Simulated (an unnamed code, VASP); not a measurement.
## One calculation of GeSe, two programs

```
Ge Se
1.0
    10.89166    0.00000    0.00000
     0.00000    3.87550    0.00000
     0.00000    0.00000    4.42914
Ge Se
4 4
Direct
  0.12116 0.25000 0.11625
  0.87884 0.75000 0.88375
  0.37884 0.75000 0.61625
  0.62116 0.25000 0.38375
  0.85422 0.25000 0.49691
  0.14578 0.75000 0.50309
  0.64578 0.75000 0.99691
  0.35422 0.25000 0.00309
```

Change from the starting cell: volume scaled by 1.02, ions relaxed.

Alike in both runs: functional PBE; k mesh 4 × 11 × 10; occupations fermi-dirac, width 0.02 eV; no spin polarisation.

The unnamed code relaxed the structure, and its values are those at the end. VASP's run is a single point on that final structure, the one shown.

|  | VASP | unnamed code |
| --- | --- | --- |
| version | VASP 6.6.1 | unnamed code |
| potentials or method | VASP PAW PBE potentials, release 64 (Ge_d, Se) | plane-wave PAW, scalar-relativistic |
| plane-wave cutoff (eV) | 500 | 420 |
| valence electrons in the cell | 80 | 120 |

|  | VASP | unnamed code | unnamed code less VASP |
| --- | --- | --- | --- |
| gap on the k mesh at the Fermi level (eV) | 0.78 | 0.79 | +0.008 |
| pressure (GPa) | 1.1 | 1.0 | -0.02 |
| rms of the force components (eV/Å) | 0.005 | 0.006 | +0.0007 |

The functional is the same, so the differences come from potentials, cutoffs and numerics. VASP's potentials hold 80 valence electrons a cell and the unnamed code's 120, so a difference there can come from the potentials and not from the codes. The unnamed code's warnings: stress scf threshold loose.

Run times:

|  | unnamed code | VASP |
| --- | --- | --- |
| wall time | 187 s | not given |
| run on | 1 thread | 1 core |
| processor | Intel Xeon 6975P-C (Granite Rapids) | virtual AMD Turin |
| launch command | `dft run input.yaml --threads 1 --pin off --max-ram 3072MiB --backend cpu --events-out ev --progress --plain --runs-dir out` | `mpirun -np 1 vasp_std > vasp.out` |

Each run was timed once on a shared host, so it is rough. The unnamed code's time covers its whole relaxation, of 4 steps. The unnamed code was a development build. These times show the scale of the cost.
